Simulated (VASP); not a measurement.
Here is a VASP 6.6.1 calculation.

Contents of INCAR:

```
SYSTEM = SmTa3Cl2
ALGO     = Normal         ! electronic algorithm
EDIFF    = 1E-6           ! SCF threshold, eV
ENCUT    = 500            ! plane-wave cutoff, eV
GGA      = PE             ! functional
GGA_COMPAT= .False.      
ISIF     = 2              ! what is computed and relaxed
ISMEAR   = 0              ! smearing method
LASPH    = .True.         ! aspherical terms in the spheres
LCHARG   = .False.        ! write CHGCAR
LMAXMIX  = 6              ! l up to which the mixer works
LREAL    = .False.        ! projectors in reciprocal space
LWAVE    = .False.        ! write WAVECAR
NBANDS   = 38             ! bands
NELM     = 200            ! most SCF steps
PREC     = Accurate       ! precision mode
SIGMA    = 0.2            ! smearing width, eV
```

The input KPOINTS:

```
k-points
0
Gamma
  4 4 3
  0 0 0
```

File POSCAR:

```
SmTa3Cl2
1.0
    5.4089905802     -0.0000000032      0.0000000000
   -2.7044952873      4.6843232528      0.0000000000
    0.0000000000      0.0000000000      7.9361343032
Sm Ta Cl
1 3 2
Direct
    0.0000000000      0.0000000000      0.5000000000
    0.5000000000      0.0000000000      0.0000000000
    0.0000000000      0.5000000000      0.0000000000
    0.5000000000      0.5000000000      0.0000000000
    0.0000000000      0.0000000000      0.1740458595
    0.0000000000      0.0000000000      0.8259541405
```

Potentials or basis: VASP PAW PBE potentials, release 64 (Sm_3, Ta_pv, Cl), 4f in core.

Command:

```sh
$ cat potpaw_PBE.64/Sm_3/POTCAR potpaw_PBE.64/Ta_pv/POTCAR potpaw_PBE.64/Cl/POTCAR > POTCAR
$ mpirun -np 1 vasp_std > vasp.out
```

Q: What does it give for the pressure?

A: 0.4 GPa.

Q: What does it give for the band gap on the k mesh?

A: Zero (bands 29 and 30 overlap by 0.51 eV).

Q: Estimate the largest force.

A: 0.011 eV/Å.

Stress tensor (GPa, compression positive):
```
0.23 0.00 0.00
0.00 0.23 0.00
0.00 0.00 0.71
```

Caveat: spin-orbit coupling is left out, which moves the levels of the heavy elements; the 4f electrons are frozen in the core, so they carry no moment and show no levels; the run has no spin polarisation. Spin polarisation is off, so any magnetic state and its effect on volume and gap are missing.

The PBE single point behind this (6 atoms in its input) took 62 s (wall time) on one MPI rank of Intel Xeon Platinum 8259CL (Skylake/Cascade Lake). The host was shared, so the time is rough.
